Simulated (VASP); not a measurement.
# GaSi62 (a cell with a defect) in VASP: relaxation of the atoms with PBE

Aim: the relaxation of the atoms of GaSi62 (a cell with a defect) with PBE.

Program: VASP 6.6.1. These are calculated values, not measurements. Logs are shortened: lines on timing, memory, paths and dates and some standing lists are left out, and cuts for length are marked.

### 1 The cell of the first run

The cell holds a defect, 63 atoms: a = 10.860 Å, b = 10.860 Å, c = 10.860 Å, α = 90.00°, β = 90.00°, γ = 90.00°.

### 2 Relaxation of the atoms, PBE, collinear spin

Input file INCAR:

```
  PREC = Accurate
  ENCUT = 520
  EDIFF = 1E-6
  ISMEAR = -1
  SIGMA = 0.02
  LREAL = Auto
  LASPH = T
  NELM = 150
  ALGO = Normal
  ISIF = 2
  LWAVE = F
  LCHARG = F
  ISPIN = 2
  MAGMOM = 0 0 0 0 0 0 0 0 0 0 0 0 0 0 0 0 0 0 0 0 0 0 0 0 0 0 0 0 0 0 0 0 0 0 0 0 0 0 0 0 0 0 0 0 0 0 0 0 0 0 0 0 0 0 0 0 0 0 0 0 0 0 1
  LORBIT = 11
  GGA = PE
  IBRION = 2
  NSW = 80
  EDIFFG = -0.03
  NELECT = 263.0
  LUSENCCL = F
```

Input file KPOINTS:

```
regular mesh
0
Gamma
  1 1 1
```

Input file POSCAR:

```
GaSi62
1.0
   10.8600000000      0.0000000000      0.0000000000
    0.0000000000     10.8600000000      0.0000000000
    0.0000000000      0.0000000000     10.8600000000
Si Ga
62 1
Direct
    0.5010567000      0.0003616000      0.0010371000
    0.6280711000      0.1226267000      0.1272576000
    0.7517405000      0.2525278000     -0.0001109000
    0.8742588000      0.3762885000      0.1215587000
    0.7495499000      0.0008633000      0.2506530000
    0.8747912000      0.1295476000      0.3734777000
    0.0005850000      0.0006198000      0.0006500000
    0.1201923000      0.1323076000      0.1197415000
    0.2507470000      0.2526377000     -0.0028476000
    0.3733829000      0.3716082000      0.1238545000
    0.4991683000      0.5013515000     -0.0016533000
    0.6237321000      0.6200216000      0.1334931000
    0.7471722000      0.7508567000      0.0035182000
    0.8759676000      0.8748244000      0.1254762000
    0.2522123000     -0.0024892000      0.2513789000
    0.3725502000      0.1260338000      0.3775401000
    0.5021573000      0.2509045000      0.2494261000
    0.6194669000      0.3759853000      0.3785398000
    0.7516089000      0.5031407000      0.2462960000
    0.8736069000      0.6256552000      0.3698943000
    0.4946482000      0.0036989000      0.5022693000
    0.6263086000      0.1268359000      0.6241616000
    0.7482313000      0.2527978000      0.4985133000
    0.8746307000      0.3779885000      0.6218333000
    0.7525700000     -0.0011528000      0.7525691000
    0.8726863000      0.1234131000      0.8729614000
    0.0047206000      0.5034415000     -0.0018914000
    0.1288789000      0.6232577000      0.1246340000
    0.2497134000      0.7512944000      0.0001895000
    0.3724861000      0.8693610000      0.1228882000
    0.0014889000      0.2510804000      0.2505361000
    0.2483206000      0.4936246000      0.2489699000
    0.3746706000      0.6244032000      0.3795155000
    0.5012314000      0.7528521000      0.2487760000
    0.6287066000      0.8728737000      0.3698326000
    0.0021992000     -0.0043446000      0.5005956000
    0.1278597000      0.1222867000      0.6239489000
    0.2476028000      0.2501001000      0.4977640000
    0.3743015000      0.3779776000      0.6235757000
    0.4977219000      0.5052076000      0.5009723000
    0.6279589000      0.6219037000      0.6213804000
    0.7464238000      0.7485092000      0.4973708000
    0.8661747000      0.8788400000      0.6283412000
    0.2447159000      0.0015822000      0.7543868000
    0.3750250000      0.1274600000      0.8706737000
    0.4997099000      0.2525707000      0.7503574000
    0.6274813000      0.3744378000      0.8752415000
    0.7524715000      0.4992717000      0.7517522000
    0.8729193000      0.6244265000      0.8761386000
    0.0027971000      0.7503553000      0.2491867000
    0.1299943000      0.8741312000      0.3717443000
    0.1247281000      0.6234746000      0.6257136000
    0.2465287000      0.7455694000      0.4976235000
    0.3721456000      0.8776079000      0.6248423000
   -0.0016515000      0.2530200000      0.7476438000
    0.1270449000      0.3695683000      0.8739068000
    0.2530116000      0.5039249000      0.7524829000
    0.3790965000      0.6272518000      0.8768421000
    0.4976316000      0.7495500000      0.7522073000
    0.6207669000      0.8802253000      0.8771598000
   -0.0043055000      0.7481904000      0.7496169000
    0.1275184000      0.8731946000      0.8778407000
   -0.0043905000      0.4959225000      0.4980772000
```

Potentials or basis: VASP PAW PBE potentials, release 64 (Si, Ga_d).

On the command line:

```
$ cat potpaw_PBE.64/Si/POTCAR potpaw_PBE.64/Ga_d/POTCAR > POTCAR
$ mpirun -np 1 vasp_gam > vasp.out
```

OUTCAR:

```text
PREC = Accurate
   ENCUT = 520
   EDIFF = 1E-6
   ISMEAR = -1
   LREAL = Auto
   LASPH = T
   NELM = 150
   ISIF = 2
   ISPIN = 2
   LORBIT = 11
   GGA = PE
   IBRION = 2
   NSW = 80
   EDIFFG = -0.03
   NELECT = 263.0

 ion  position               nearest neighbor table
   1  0.501  0.000  0.001-  60 2.28   2 2.35  30 2.39  45 2.40
   2  0.628  0.123  0.127-   5 2.30   1 2.35  17 2.36   3 2.39
   3  0.752  0.253  1.000-   4 2.31  47 2.33  26 2.36   2 2.39
   4  0.874  0.376  0.122-   3 2.31  19 2.35  27 2.39  31 2.39
   5  0.750  0.001  0.251-   2 2.30  35 2.31   6 2.36  14 2.37
   6  0.875  0.130  0.373-  31 2.33  23 2.35   5 2.36  36 2.44
[... 54 lines left out ...]
  61  0.996  0.748  0.750-  49 2.34  52 2.37  43 2.39  62 2.41
  62  0.128  0.873  0.878-  29 2.30  44 2.32   7 2.37  61 2.41
  63  0.996  0.496  0.498-  24 2.27  20 2.38  52 2.41

  LATTYP: Found a simple cubic cell.
 ALAT       =    10.8600000000

  Lattice vectors:

 A1 = (  10.8600000000,   0.0000000000,   0.0000000000)
 A2 = (   0.0000000000,  10.8600000000,   0.0000000000)
 A3 = (   0.0000000000,   0.0000000000,  10.8600000000)

Analysis of symmetry for initial positions (statically):
=====================================================================
 Subroutine PRICEL returns:
 Original cell was already a primitive cell.

 Routine SETGRP: Setting up the symmetry group for a
 simple cubic supercell.

 Subroutine GETGRP returns: Found  1 space group operations
 (whereof  1 operations were pure point group operations)
 out of a pool of 48 trial point group operations.

The static configuration has the point symmetry C_1 .

Analysis of symmetry for dynamics (positions and initial velocities):
=====================================================================
 Subroutine PRICEL returns:
 Original cell was already a primitive cell.

 Routine SETGRP: Setting up the symmetry group for a
 simple cubic supercell.

 Subroutine GETGRP returns: Found  1 space group operations
 (whereof  1 operations were pure point group operations)
 out of a pool of 48 trial point group operations.

The dynamic configuration has the point symmetry C_1 .

Analysis of structural, dynamic, and magnetic symmetry:
=====================================================================
 Subroutine PRICEL returns:
 Original cell was already a primitive cell.

 Routine SETGRP: Setting up the symmetry group for a
 simple cubic supercell.

 Subroutine GETGRP returns: Found  1 space group operations
 (whereof  1 operations were pure point group operations)
 out of a pool of 48 trial point group operations.

The overall configuration has the point symmetry C_1 .

 Subroutine INISYM returns: Found  1 space group operations
 (whereof  1 operations are pure point group operations),
 and found     1 'primitive' translations

----------------------------------------------------------------------------------------

                                     Primitive cell

  volume of cell :    1280.8241

  direct lattice vectors                    reciprocal lattice vectors
    10.860000000  0.000000000  0.000000000     0.092081031  0.000000000  0.000000000
     0.000000000 10.860000000  0.000000000     0.000000000  0.092081031  0.000000000
     0.000000000  0.000000000 10.860000000     0.000000000  0.000000000  0.092081031

  length of vectors
    10.860000000 10.860000000 10.860000000     0.092081031  0.092081031  0.092081031

  position of ions in fractional coordinates (direct lattice)
     0.501056700  0.000361600  0.001037100
     0.628071100  0.122626700  0.127257600
     0.751740500  0.252527800  0.999889100
     0.874258800  0.376288500  0.121558700
     0.749549900  0.000863300  0.250653000
     0.874791200  0.129547600  0.373477700
[... 55 lines left out ...]
     0.127518400  0.873194600  0.877840700
[... 125 lines left out ...]
   PSTRESS=    0.0 pullay stress
   NELECT =     263.0000    total number of electrons
   NUPDOWN=      -1.0000    fix difference up-down
   EMIN   =  10.00;   EMAX   =-10.00  energy-range for DOS
   EFERMI =   0.00;   METHOD = LEGACY
   ISMEAR =    -1;   SIGMA  =   0.02  broadening in eV -4-tet -1-fermi 0-gaus
   EFERMI_NEDOS =   21; number of points for ismear=-14 and -15
   IALGO  =     38    algorithm
   IMIX   =      4    mixing-type and parameters
     AMIX     =   0.40;   BMIX     =  1.00
     AMIX_MAG =   1.60;   BMIX_MAG =  1.00
  volume/ion in A,a.u.               =      20.33       137.20
  Fermi-wavevector in a.u.,A,eV,Ry     =   0.965822  1.825138 12.691670  0.932811
  Thomas-Fermi vector in A             =   2.095571
   LORBIT       =     11    0 simple, 1 ext, 2 COOP (PROOUT), +10 PAW based schemes
   GGA     = PE    functional components
   LHFCALC =     F    Hartree Fock is set to
   AEXX    =    0.0000 exact exchange contribution
   IVDW    =     0    specifies the selected vdW correction
   LEPSILON=     F    determine dielectric tensor
   LRPA    =     F    only Hartree local field effects (RPA)
 conjugate gradient relaxation of ions
 spin polarized calculation
  energy-cutoff  :      520.00
  volume of cell :     1280.82
 maximum number of plane-waves:     17229
 NGX is ok and might be reduce to    84

--------------------------------------- Ionic step        1  -------------------------------------------

 number of electron     263.0000004 magnetization       2.8427105

 Free energy of the ion-electron system (eV)
  ---------------------------------------------------
  ext. energy  EPLUGINS =         0.00000000
  ---------------------------------------------------
  free energy    TOTEN  =      -316.36806804 eV

  energy without entropy =     -316.33191173  energy(sigma->0) =     -316.34998988

------------------------ aborting loop because EDIFF is reached ----------------------------------------

  FORCE on cell =-STRESS in cart. coord.  units (eV):
  Direction    XX          YY          ZZ          XY          YZ          ZX
  --------------------------------------------------------------------------------------
  -------------------------------------------------------------------------------------
  Total       38.8279506     38.6919976     39.0282641      2.4051006     -2.9265483      3.9903238
  in kB       48.5697172     48.3996542     48.8202886      3.0085301     -3.6608068      4.9914790
  external PRESSURE =      48.5965533 kB  Pullay stress =       0.0000000 kB
[... 272 lines left out ...]
  FREE ENERGIE OF THE ION-ELECTRON SYSTEM (eV)
  ---------------------------------------------------
  free  energy   TOTEN  =      -317.3781580587 eV

  energy  without entropy=     -317.3498275684  energy(sigma->0) =     -317.36399281

[... ionic steps 4 to 13 ...]

--------------------------------------- Ionic step       14  -------------------------------------------

 number of electron     262.9999987 magnetization       2.8769931

------------------------ aborting loop because EDIFF is reached ----------------------------------------
[... 189 lines left out ...]
--------------------------------------- Ionic step       16  -------------------------------------------

 number of electron     262.9999989 magnetization       2.8765107

 Free energy of the ion-electron system (eV)
  ---------------------------------------------------
  ext. energy  EPLUGINS =         0.00000000
  ---------------------------------------------------
  free energy    TOTEN  =      -317.57925752 eV

  energy without entropy =     -317.55165630  energy(sigma->0) =     -317.56545691

 E-fermi :   6.3332     XC(G=0):  -9.3850

 val. band max:        6.3047136362   @ k =   0.0000   0.0000   0.0000
 cond. band min:       6.3874537528   @ k =   0.0000   0.0000   0.0000
 fundamental gap:      0.0827401166
 Fermi energy:         6.3332274765

 spin component 1

 k-point     1 :       0.0000    0.0000    0.0000
  band No.  band energies     occupation
      1      -8.8884      1.00000
      2      -8.8651      1.00000
      3      -8.8648      1.00000
      4      -8.7636      1.00000
      5      -8.7634      1.00000
      6      -6.2651      1.00000
[... 135 lines left out ...]
    142       6.8850      0.00000
    143       6.8905      0.00000
 Fermi energy:         6.3332274765

 spin component 2

 k-point     1 :       0.0000    0.0000    0.0000
  band No.  band energies     occupation
      1      -8.8859      1.00000
      2      -8.8610      1.00000
      3      -8.8607      1.00000
      4      -8.7565      1.00000
      5      -8.7563      1.00000
      6      -6.2277      1.00000
[... 135 lines left out ...]
    142       6.9394      0.00000
    143       6.9619      0.00000
 [bands above 143 left out]

------------------------ aborting loop because EDIFF is reached ----------------------------------------

  FORCE on cell =-STRESS in cart. coord.  units (eV):
  Direction    XX          YY          ZZ          XY          YZ          ZX
  --------------------------------------------------------------------------------------
  -------------------------------------------------------------------------------------
  Total       35.1330272     35.1837878     35.1392960      1.7570298     -1.7031273      1.7921408
  in kB       43.9477534     44.0112496     43.9555950      2.1978611     -2.1304346      2.2417812
  external PRESSURE =      43.9715327 kB  Pullay stress =       0.0000000 kB
[... 78 lines left out ...]
  FREE ENERGIE OF THE ION-ELECTRON SYSTEM (eV)
  ---------------------------------------------------
  free  energy   TOTEN  =      -317.5792575222 eV

  energy  without entropy=     -317.5516562989  energy(sigma->0) =     -317.56545691

 reached required accuracy - stopping structural energy minimisation

 total charge

# of ion       s       p       d       tot
------------------------------------------
    1        0.749   0.953   0.000   1.702
    2        0.739   0.962   0.000   1.701
    3        0.745   0.954   0.000   1.698
    4        0.741   0.954   0.000   1.695
    5        0.744   0.954   0.000   1.698
    6        0.741   0.954   0.000   1.694
[... 55 lines left out ...]
   62        0.747   0.946   0.000   1.693
   63        0.938   0.785   9.956  11.678
--------------------------------------------------
tot         47.130  59.916   9.956 117.002

 magnetization (x)

# of ion       s       p       d       tot
------------------------------------------
    1        0.010   0.003   0.000   0.013
    2        0.000   0.005   0.000   0.005
    3        0.002   0.012   0.000   0.014
    4        0.001   0.016   0.000   0.017
    5        0.002   0.011   0.000   0.013
    6        0.001   0.016   0.000   0.017
[... 55 lines left out ...]
   62       -0.001   0.010   0.000   0.009
   63        0.006   0.005   0.004   0.016
--------------------------------------------------
tot          0.239   0.644   0.004   0.887
```

Run time: 26 min. Hardware: 1 × NVIDIA H100 80GB with 1 thread of AMD EPYC 7R13 (Zen 3), shared host; peak memory 1.9 GiB.

What came out:

```yaml
Free_energy: -317.5793 eV
Energy_gained_by_relaxing: 19.2 meV/atom
Ionic_steps: 16
Largest_force_after_relaxing: 0.024 eV/Å
Net_moment: 2.88 μB per cell
Site_moments: Si +0.01, +0.02, +0.00, -0.00, +0.13 (each value once); Ga +0.02 μB
Valence_electrons_inside_the_program's_atomic_spheres: Si 1.70, 1.69, 1.71, 1.65 (each value once); Ga 11.68
```

Forces in eV/Å, atoms in the order of the input:
```
Si  -0.006  0.003 -0.001
Si  -0.004  0.013 -0.006
Si   0.000 -0.009  0.005
Si  -0.001  0.005 -0.012
Si   0.000 -0.003  0.000
Si  -0.003 -0.008 -0.002
Si   0.000  0.002 -0.001
Si  -0.004  0.011  0.009
Si   0.003  0.001 -0.005
Si   0.006 -0.003 -0.001
Si   0.004 -0.010  0.004
Si   0.004  0.000 -0.012
Si   0.002  0.000  0.001
Si  -0.001 -0.001  0.005
Si   0.001  0.001  0.007
Si  -0.008  0.000  0.007
Si  -0.004 -0.005  0.003
Si  -0.001  0.000 -0.005
Si   0.000 -0.015 -0.004
Si   0.001 -0.002  0.001
Si   0.002  0.003  0.004
Si   0.006 -0.013 -0.004
Si   0.006 -0.003 -0.004
Si   0.001  0.005  0.005
Si  -0.009  0.006 -0.003
Si  -0.007 -0.007 -0.001
Si  -0.004 -0.009  0.006
Si  -0.003  0.016 -0.007
Si  -0.002  0.004 -0.012
Si  -0.001 -0.002  0.000
Si  -0.010 -0.011  0.007
Si  -0.006  0.010  0.000
Si  -0.002  0.007  0.007
Si   0.010  0.001  0.009
Si   0.005  0.004  0.001
Si  -0.004  0.001  0.008
Si  -0.001  0.005 -0.008
Si   0.008 -0.005  0.012
Si  -0.002 -0.001  0.001
Si  -0.009  0.002  0.005
Si  -0.001  0.000  0.005
Si  -0.012  0.015 -0.003
Si   0.008 -0.001 -0.002
Si   0.002 -0.002 -0.004
Si  -0.007 -0.006 -0.002
Si   0.010  0.002  0.003
Si  -0.005  0.004  0.006
Si  -0.007  0.006 -0.003
Si   0.002 -0.008  0.003
Si   0.001  0.007  0.003
Si   0.009 -0.007 -0.001
Si   0.003 -0.002 -0.002
Si   0.009  0.002 -0.004
Si   0.000  0.005  0.003
Si  -0.001 -0.010 -0.001
Si   0.002  0.010  0.000
Si  -0.001 -0.004 -0.003
Si  -0.004  0.000  0.007
Si  -0.002 -0.001 -0.006
Si   0.012 -0.005 -0.008
Si   0.003  0.004  0.002
Si   0.001  0.008  0.001
Ga   0.014 -0.012 -0.015
```

The path:
```tsv
step	energy change (eV)	largest force (eV/Å)	pressure (GPa)
1	0.0000	1.6560	4.86
2	-1.0101	0.4094	4.60
3	-1.0101	0.4069	4.60
4	-1.0967	0.1955	4.57
5	-1.1095	0.2699	4.57
6	-1.1446	0.1657	4.55
7	-1.1590	0.1783	4.52
8	-1.1845	0.1212	4.50
9	-1.1884	0.1040	4.48
10	-1.1999	0.0686	4.45
11	-1.2007	0.0812	4.44
12	-1.2067	0.0524	4.42
13	-1.2074	0.0570	4.41
14	-1.2101	0.0328	4.40
15	-1.2101	0.0328	4.40
16	-1.2112	0.0236	4.40
```

Levels at points of the mesh, in eV from the Fermi level:
Spin up:
| k point | band 129 | band 130 | band 131 | band 132 | band 133 | band 134 | band 135 | band 136 | band 137 | band 138 |
| --- | --- | --- | --- | --- | --- | --- | --- | --- | --- | --- |
| (0.00, 0.00, 0.00) | -0.98 | -0.85 | -0.13 | -0.13 | -0.03 | 0.05 | 0.06 | 0.10 | 0.12 | 0.12 |
Spin down:
```
           k point  band 128  band 129  band 130  band 131  band 132  band 133
(0.00, 0.00, 0.00)     -0.87     -0.86     -0.83      0.08      0.08      0.10
```

Caveat: the k points lie up to 0.58 Å⁻¹ apart; the cell carries a net charge on a neutralising background, which shifts energy and pressure; the cell is charged against a uniform background, so pressure and absolute levels hang on convention; a moment this small can come from the mesh or the smearing.
